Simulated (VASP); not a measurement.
A run of VASP 6.6.1 is set up as follows.

File INCAR:

```
SYSTEM = TiO2
PREC = Accurate
ENCUT = 600
EDIFF = 1E-6
ISMEAR = 0
SIGMA = 0.01
LREAL = .FALSE.
LASPH = .TRUE.
NELM = 120
ALGO = Normal
ISIF = 2
LWAVE = .FALSE.
LCHARG = .FALSE.
GGA = PE
NBANDS = 114
GGA_COMPAT = .FALSE.
```

Contents of KPOINTS:

```
Automatic mesh
0
G
  1 1 1
  0 0 0
```

The input POSCAR:

```
TiO2
1.0
    4.6435389770      4.6435389770      0.0000000000
   -4.6435389770      4.6435389770      0.0000000000
    0.0000000000      0.0000000000      5.9273749110
Ti O
8 16
Direct
    0.0000000000      0.5000000000      0.0000000000
    0.5000000000      0.0000000000      0.0000000000
    0.0000000000      0.0000000000      0.2500000000
    0.5000000000      0.5000000000      0.2500000000
    0.0000000000      0.5000000000      0.5000000000
    0.5000000000      0.0000000000      0.5000000000
    0.0000000000      0.0000000000      0.7500000000
    0.5000000000      0.5000000000      0.7500000000
    0.1948800546      0.5000000000      0.2500000000
    0.6948800546      0.0000000000      0.2500000000
    0.0000000000      0.1948800546      0.0000000000
    0.5000000000      0.6948800546      0.0000000000
    0.0000000000      0.8051199454      0.0000000000
    0.5000000000      0.3051199454      0.0000000000
    0.3051199454      0.0000000000      0.2500000000
    0.8051199454      0.5000000000      0.2500000000
    0.1948800546      0.5000000000      0.7500000000
    0.6948800546      0.0000000000      0.7500000000
    0.0000000000      0.1948800546      0.5000000000
    0.5000000000      0.6948800546      0.5000000000
    0.0000000000      0.8051199454      0.5000000000
    0.5000000000      0.3051199454      0.5000000000
    0.3051199454      0.0000000000      0.7500000000
    0.8051199454      0.5000000000      0.7500000000
```

Potentials or basis: VASP PAW PBE potentials, release 64 (Ti_sv, O).

Run with:

```console
$ cat potpaw_PBE.64/Ti_sv/POTCAR potpaw_PBE.64/O/POTCAR > POTCAR
$ mpirun -np 1 vasp_gam > vasp.out
```

**Question.** Predict the pressure.

**Answer.** 4.2 GPa.

**Question.** Estimate the largest force.

**Answer.** 0.343 eV/Å.

Stress tensor (GPa, compression positive):
```
6.10 0.00 0.00
0.00 6.10 0.00
0.00 0.00 0.30
```

Caveat: the k points lie up to 1.06 Å⁻¹ apart, too coarse for converged energies, forces and pressures.

Cost: the PBE single point behind this (24 atoms in its input) needed 78 s of wall time on one MPI rank of Intel Xeon 8481C. The host was shared with other jobs.
